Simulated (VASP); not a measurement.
# Fe2Ge (P6/mmm) in VASP: single point with r2SCAN

Aim: the single point of Fe2Ge with r2SCAN.

Everything below comes from runs of VASP 6.6.1. Logs are shortened: lines on timing, memory, paths and dates and some standing lists are left out, and cuts for length are marked.

### 1 The cell of the first run

The structure is hexagonal, space group P6/mmm (No. 191). The conventional cell has a = 4.164 Å, b = 4.164 Å, c = 2.626 Å, α = 90.00°, β = 90.00°, γ = 120.00°. Within 3.2 Å of Fe (site symmetry -6m2) lie 5 Fe at 2.40 to 2.63 Å and 6 Ge at 2.74 Å. Ge (site symmetry 6/mmm) has 2 Ge at 2.63 Å and 12 Fe at 2.74 Å within 3.5 Å.

### 2 Single point, r2SCAN

The input, POSCAR:

```
Fe2Ge
1.0
    4.1636340796      0.0000000000      0.0000000000
   -2.0818170398      3.6058128850      0.0000000000
    0.0000000000      0.0000000000      2.6264660000
Fe Ge
2 1
Direct
    0.6666666667      0.3333333333      0.5000000000
    0.3333333333      0.6666666667      0.5000000000
    0.0000000000      0.0000000000      0.0000000000
```

The input, INCAR.step1:

```
  ALGO = Normal
  EDIFF = 1E-4
  ENCUT = 520
  GGA = PE
  ISMEAR = 0
  LASPH = True
  LCHARG = False
  LREAL = False
  LWAVE = True
  NBANDS = 22
  NELM = 60
  PREC = Accurate
  SIGMA = 0.1
```

The input, INCAR.step2:

```
  ALGO = Normal
  EDIFF = 1E-6
  ENCUT = 520
  ISIF = 2
  ISMEAR = 0
  ISTART = 1
  LASPH = True
  LCHARG = False
  LMIXTAU = True
  LREAL = False
  LWAVE = False
  METAGGA = R2SCAN
  NBANDS = 22
  NELM = 60
  PREC = Accurate
  SIGMA = 0.1
```

The input, KPOINTS:

```
k-points
0
Gamma
  12 12 16
```

Potentials or basis: VASP PAW PBE potentials, release 64 (Fe, Ge_d).

Launch:

```sh
> cat potpaw_PBE.64/Fe/POTCAR potpaw_PBE.64/Ge_d/POTCAR > POTCAR
> cp INCAR.step1 INCAR
> mpirun -np 1 vasp_std > vasp.out
> cp INCAR.step2 INCAR
> mpirun -np 1 vasp_std > vasp.out
```

OUTCAR:

```text
EDIFF = 1E-6
   ENCUT = 520
   ISIF = 2
   ISMEAR = 0
   ISTART = 1
   LASPH = True
   LREAL = False
   METAGGA = R2SCAN
   NELM = 60
   PREC = Accurate

 ion  position               nearest neighbor table
   1  0.667  0.333  0.500-   2 2.40   2 2.40   2 2.40   3 2.74   3 2.74   3 2.74   3 2.74   3 2.74
                             3 2.74
   2  0.333  0.667  0.500-   1 2.40   1 2.40   1 2.40   3 2.74   3 2.74   3 2.74   3 2.74   3 2.74
                             3 2.74
   3  0.000  0.000  0.000-   1 2.74   2 2.74   1 2.74   2 2.74   1 2.74   1 2.74   2 2.74   2 2.74
                             1 2.74   1 2.74   2 2.74   2 2.74

  LATTYP: Found a hexagonal cell.
 ALAT       =     4.1636340796
 C/A-ratio  =     0.6308109574

  Lattice vectors:

 A1 = (   4.1636340796,   0.0000000000,   0.0000000000)
 A2 = (  -2.0818170398,   3.6058128850,   0.0000000000)
 A3 = (   0.0000000000,   0.0000000000,   2.6264660000)

Analysis of symmetry for initial positions (statically):
=====================================================================
 Subroutine PRICEL returns:
 Original cell was already a primitive cell.

 Routine SETGRP: Setting up the symmetry group for a
 hexagonal supercell.

 Subroutine GETGRP returns: Found 24 space group operations
 (whereof 24 operations were pure point group operations)
 out of a pool of 24 trial point group operations.

The static configuration has the point symmetry D_6h.

Analysis of symmetry for dynamics (positions and initial velocities):
=====================================================================
 Subroutine PRICEL returns:
 Original cell was already a primitive cell.

 Routine SETGRP: Setting up the symmetry group for a
 hexagonal supercell.

 Subroutine GETGRP returns: Found 24 space group operations
 (whereof 24 operations were pure point group operations)
 out of a pool of 24 trial point group operations.

The dynamic configuration has the point symmetry D_6h.

 Subroutine INISYM returns: Found 24 space group operations
 (whereof 24 operations are pure point group operations),
 and found     1 'primitive' translations

----------------------------------------------------------------------------------------

                                     Primitive cell

  volume of cell :      39.4319

  direct lattice vectors                    reciprocal lattice vectors
     4.163634080  0.000000000  0.000000000     0.240174804  0.138664988  0.000000000
    -2.081817040  3.605812885  0.000000000     0.000000000  0.277329976  0.000000000
     0.000000000  0.000000000  2.626466000     0.000000000  0.000000000  0.380739747

  length of vectors
     4.163634080  4.163634080  2.626466000     0.277329976  0.277329976  0.380739747

  position of ions in fractional coordinates (direct lattice)
     0.666666667  0.333333333  0.500000000
     0.333333333  0.666666667  0.500000000
     0.000000000  0.000000000  0.000000000

  ion indices of the primitive-cell ions
   primitive index   ion index
                 1           1
                 2           2
                 3           3

----------------------------------------------------------------------------------------

 KPOINTS: k-points

Automatic generation of k-mesh.
 Grid dimensions read from file:
 generate k-points for:   12   12   16

 Generating k-lattice:

  Cartesian coordinates                     Fractional coordinates (reciprocal lattice)
     0.020014567  0.011555416  0.000000000     0.083333333  0.000000000  0.000000000
     0.000000000  0.023110831  0.000000000     0.000000000  0.083333333  0.000000000
     0.000000000  0.000000000  0.023796234     0.000000000  0.000000000  0.062500000

  Length of vectors
     0.023110831  0.023110831  0.023796234

  Shift w.r.t. Gamma in fractional coordinates (k-lattice)
     0.000000000  0.000000000  0.000000000

 Subroutine IBZKPT returns following result:
 ===========================================

 Found    171 irreducible k-points:

 Following reciprocal coordinates:
            Coordinates               Weight
  0.000000  0.000000  0.000000      1.000000
  0.083333 -0.000000  0.000000      6.000000
  0.166667 -0.000000  0.000000      6.000000
  0.250000  0.000000  0.000000      6.000000
  0.333333 -0.000000  0.000000      6.000000
  0.416667  0.000000  0.000000      6.000000
[... 16 lines left out ...]
  0.250000  0.000000  0.062500     12.000000
  0.333333 -0.000000  0.062500     12.000000
 [... further k-points ...]
   k-points           NKPTS =    171   k-points in BZ     NKDIM =    171   number of bands    NBANDS=     22
   number of dos      NEDOS =    301   number of ions     NIONS =      3
   total plane-waves  NPLWV =  20480
   dimension x,y,z NGX =    32 NGY =   32 NGZ =   20
   dimension x,y,z NGXF=    64 NGYF=   64 NGZF=   40
   ions per type =               2   1
   NGX,Y,Z   is equivalent  to a cutoff of  12.78, 12.78, 12.66 a.u.
   NGXF,Y,Z  is equivalent  to a cutoff of  25.55, 25.55, 25.32 a.u.
 SYSTEM =  unknown system
   PREC   = accura    normal or accurate (medium, high low for compatibility)
   ISTART =      1    job   : 0-new  1-cont  2-samecut
   ICHARG =      0    charge: 1-file 2-atom 10-const
   ISPIN  =      1    spin polarized calculation?
   LNONCOLLINEAR =      F non collinear calculations
   LSORBIT =      F    spin-orbit coupling
   LASPH  =      T    aspherical Exc in radial PAW
   ENCUT  =  520.0 eV  38.22 Ry    6.18 a.u.   7.74  7.74  4.88*2*pi/ulx,y,z
   NELM   =     60;   NELMIN=  2; NELMDL=  0     # of ELM steps
   EDIFF  = 0.1E-05   stopping-criterion for ELM
   LREAL  =      F    real-space projection
   EDIFFG = 0.1E-04   stopping-criterion for IOM
   NSW    =      0    number of steps for IOM
   IBRION =     -1    ionic relax: 0-MD 1-quasi-New 2-CG
   NFREE  =      0    steps in history (QN), initial steepest desc. (CG)
   ISIF   =      2    stress and relaxation
   ISYM   =      2    0-nonsym 1-usesym 2-fastsym
   POTIM  = 0.5000    time-step for ionic-motion
   TEBEG  =    0.0;   TEEND  =   0.0 temperature during run
   PSTRESS=    0.0 pullay stress
   NELECT =      30.0000    total number of electrons
   NUPDOWN=      -1.0000    fix difference up-down
   EMIN   =  10.00;   EMAX   =-10.00  energy-range for DOS
   EFERMI =   0.00;   METHOD = LEGACY
   ISMEAR =     0;   SIGMA  =   0.10  broadening in eV -4-tet -1-fermi 0-gaus
   EFERMI_NEDOS =   21; number of points for ismear=-14 and -15
   IALGO  =     38    algorithm
   IMIX   =      4    mixing-type and parameters
     AMIX     =   0.40;   BMIX     =  1.00
     AMIX_MAG =   1.60;   BMIX_MAG =  1.00
  volume/ion in A,a.u.               =      13.14        88.70
  Fermi-wavevector in a.u.,A,eV,Ry     =   1.494512  2.824218 30.389512  2.233566
  Thomas-Fermi vector in A             =   2.606775
   LORBIT       =      0    0 simple, 1 ext, 2 COOP (PROOUT), +10 PAW based schemes
   METAGGA = R2SCAN    functional components
   LHFCALC =     F    Hartree Fock is set to
   AEXX    =    0.0000 exact exchange contribution
   IVDW    =     0    specifies the selected vdW correction
   LEPSILON=     F    determine dielectric tensor
   LRPA    =     F    only Hartree local field effects (RPA)
 non-spin polarized calculation
 Gauss-broadening in eV      SIGMA  =   0.10
  energy-cutoff  :      520.00
  volume of cell :       39.43
 maximum number of plane-waves:      1090
 NGX is ok and might be reduce to    32
   NGX = 15   NGY = 15   NGZ =  9

 number of electron      30.0000014 magnetization

 Free energy of the ion-electron system (eV)
  ---------------------------------------------------
  ext. energy  EPLUGINS =         0.00000000
  ---------------------------------------------------
  free energy    TOTEN  =       -39.78894556 eV

  energy without entropy =      -39.75294781  energy(sigma->0) =      -39.77094669

 E-fermi :   6.8969     XC(G=0): -13.7943

 val. band max:        6.8925960694   @ k =   0.3333   0.1667   0.0000
 cond. band min:       6.9001667310   @ k =   0.4167   0.0000   0.0000
 fundamental gap:      0.0075706616
 Fermi energy:         6.8969268286

 k-point     1 :       0.0000    0.0000    0.0000
  band No.  band energies     occupation
      1     -19.0843      2.00000
      2     -18.8497      2.00000
      3     -18.8497      2.00000
      4     -18.8470      2.00000
      5     -18.8470      2.00000
      6      -6.0839      2.00000
[... 14 lines left out ...]
     21      10.5296      0.00000
     22      15.4509      0.00000

 k-point     2 :       0.0833   -0.0000    0.0000
  band No.  band energies     occupation
      1     -19.0842      2.00000
      2     -18.8497      2.00000
      3     -18.8497      2.00000
      4     -18.8471      2.00000
      5     -18.8467      2.00000
      6      -6.0178      2.00000
[... 14 lines left out ...]
     21      11.3123      0.00000
     22      15.5490      0.00000

 k-point     3 :       0.1667   -0.0000    0.0000
  band No.  band energies     occupation
      1     -19.0838      2.00000
      2     -18.8498      2.00000
      3     -18.8498      2.00000
      4     -18.8475      2.00000
      5     -18.8460      2.00000
      6      -5.8263      2.00000
[... 14 lines left out ...]
     21      12.4849      0.00000
     22      15.8233      0.00000

 k-point     4 :       0.2500    0.0000    0.0000
  band No.  band energies     occupation
      1     -19.0834      2.00000
      2     -18.8499      2.00000
      3     -18.8498      2.00000
      4     -18.8480      2.00000
      5     -18.8450      2.00000
      6      -5.5336      2.00000
[... 14 lines left out ...]
     21      13.8091      0.00000
     22      16.2171      0.00000

 k-point     5 :       0.3333   -0.0000    0.0000
  band No.  band energies     occupation
      1     -19.0829      2.00000
      2     -18.8500      2.00000
      3     -18.8499      2.00000
      4     -18.8486      2.00000
      5     -18.8439      2.00000
      6      -5.1902      2.00000
[... 417 lines left out ...]
 k-point    22 :       0.1667   -0.0000    0.0625
  band No.  band energies     occupation
      1     -19.0729      2.00000
      2     -18.8542      2.00000
      3     -18.8542      2.00000
      4     -18.8470      2.00000
      5     -18.8455      2.00000
      6      -5.7375      2.00000
[... 14 lines left out ...]
     21      12.5800      0.00000
     22      14.8008      0.00000

 k-point    23 :       0.2500    0.0000    0.0625
  band No.  band energies     occupation
      1     -19.0724      2.00000
      2     -18.8543      2.00000
      3     -18.8543      2.00000
      4     -18.8475      2.00000
      5     -18.8445      2.00000
      6      -5.4466      2.00000
[... 14 lines left out ...]
     21      13.8920      0.00000
     22      15.1489      0.00000

 k-point    24 :       0.3333   -0.0000    0.0625
  band No.  band energies     occupation
      1     -19.0720      2.00000
      2     -18.8544      2.00000
      3     -18.8544      2.00000
      4     -18.8480      2.00000
      5     -18.8434      2.00000
      6      -5.1057      2.00000
[... 14 lines left out ...]
     21      15.3460      0.00000
     22      15.5274      0.00000

 [... further k-points ...]
[... 5 lines left out ...]
  --------------------------------------------------------------------------------------
  -------------------------------------------------------------------------------------
  Total       -7.1167431     -7.1167431     -2.7879018      0.0000000      0.0000000      0.0000000
  in kB     -289.1640813   -289.1640813   -113.2766850      0.0000000      0.0000000      0.0000000
  external PRESSURE =    -230.5349492 kB  Pullay stress =       0.0000000 kB

 VOLUME and BASIS-vectors are now :
 -----------------------------------------------------------------------------
  energy-cutoff  :      520.00
  volume of cell :       39.43
      direct lattice vectors                 reciprocal lattice vectors
     4.163634080  0.000000000  0.000000000     0.240174804  0.138664988  0.000000000
    -2.081817040  3.605812885  0.000000000     0.000000000  0.277329976  0.000000000
     0.000000000  0.000000000  2.626466000     0.000000000  0.000000000  0.380739747

 POSITION                                       TOTAL-FORCE (eV/Angst)
 -----------------------------------------------------------------------------------
      2.08182      1.20194      1.31323        -0.000000      0.000000     -0.000000
     -0.00000      2.40388      1.31323         0.000000      0.000000      0.000000
      0.00000      0.00000      0.00000         0.000000      0.000000      0.000000
 -----------------------------------------------------------------------------------
    total drift:                                0.000000      0.000000      0.000000

  FREE ENERGIE OF THE ION-ELECTRON SYSTEM (eV)
  ---------------------------------------------------
  free  energy   TOTEN  =       -39.7889455632 eV

  energy  without entropy=      -39.7529478145  energy(sigma->0) =      -39.77094669
```

Wall time 3.5 min (1 thread of Intel Xeon 6975P-C (Granite Rapids), shared host); peak memory 0.27 GiB.

Results:

```
Free energy            : -39.7889 eV
Pressure               : -23.1 GPa
Band gap on the k mesh : zero (bands 15 and 16 overlap by 0.66 eV)
```

Caveat: the cell stands under tension; the PAW data sets were made with another functional, which shifts forces and pressure a little; the run has no spin polarisation. Spin polarisation is off, so any magnetic state and its effect on volume and gap are missing.
